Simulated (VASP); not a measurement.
Runs of VASP 6.6.1 on NbC. The structure is that of space group Fm-3m (No. 225), or close to it. The cells are those of the table. 

```csv
task,level,potentials or basis,cell,gap on the mesh (eV),pressure (GPa),relaxed volume (Å³/atom)
relaxation of cell and atoms,LDA,"VASP PAW LDA potentials, release 64 (Nb_sv, C)","relaxed from a = 3.160 Å, angles 60.0°, 2 atoms",none,0.0,10.84
single point,LDA,"VASP PAW LDA potentials, release 64 (Nb_sv, C)","a = 3.130 Å, angles 60.0°, 2 atoms",none,-0.1,-
single point,PBEsol,"VASP PAW PBE potentials, release 64 (Nb_sv, C)","a = 3.147 Å, angles 60.0°, 2 atoms",none,-0.5,-
relaxation of cell and atoms,revPBE+D3(BJ),"VASP PAW PBE potentials, release 64 (Nb_sv, C)","relaxed from a = 3.160 Å, angles 60.0°, 2 atoms",none,0.0,10.84
relaxation of cell and atoms,PBEsol,"VASP PAW PBE potentials, release 64 (Nb_sv, C)","relaxed from a = 3.160 Å, angles 60.0°, 2 atoms",none,0.0,(a)
single point,revPBE+D3(BJ),"VASP PAW PBE potentials, release 64 (Nb_sv, C)","a = 3.133 Å, angles 60.0°, 2 atoms",none,-0.7,-
```

Alike in all rows: no spin polarisation; k mesh 11 × 11 × 11; cutoff (eV) 600; smearing methfessel-paxton 0.1 eV.

**Question.** Estimate the missing entries.

**Answer.** (a) 11.00.

Caveats: an odd number of electrons without spin polarisation forces a metal; a magnetic or distorted state may lie lower; the PAW data sets were made with another functional, which shifts forces and pressure a little (at least some runs).

A k mesh can miss the band edges, and the runs leave out spin-orbit coupling on Nb.

A gap of «none» marks levels without a gap at the run's occupations.

Wall time of the runs with 2 atoms in the input: LDA single point, 45 s; PBEsol single point, 49 s; revPBE+D3(BJ) single point, 51 s; PBEsol cell relaxation, 2.1 min; LDA cell relaxation, 2.3 min; revPBE+D3(BJ) cell relaxation, 2.6 min. They ran on one MPI rank of Intel Xeon 8259CL. Launch command: `mpirun -np 1 vasp_std > vasp.out`. The times give a sense of scale, and aren't a controlled comparison. The hosts were shared with other jobs, which can slow a run.
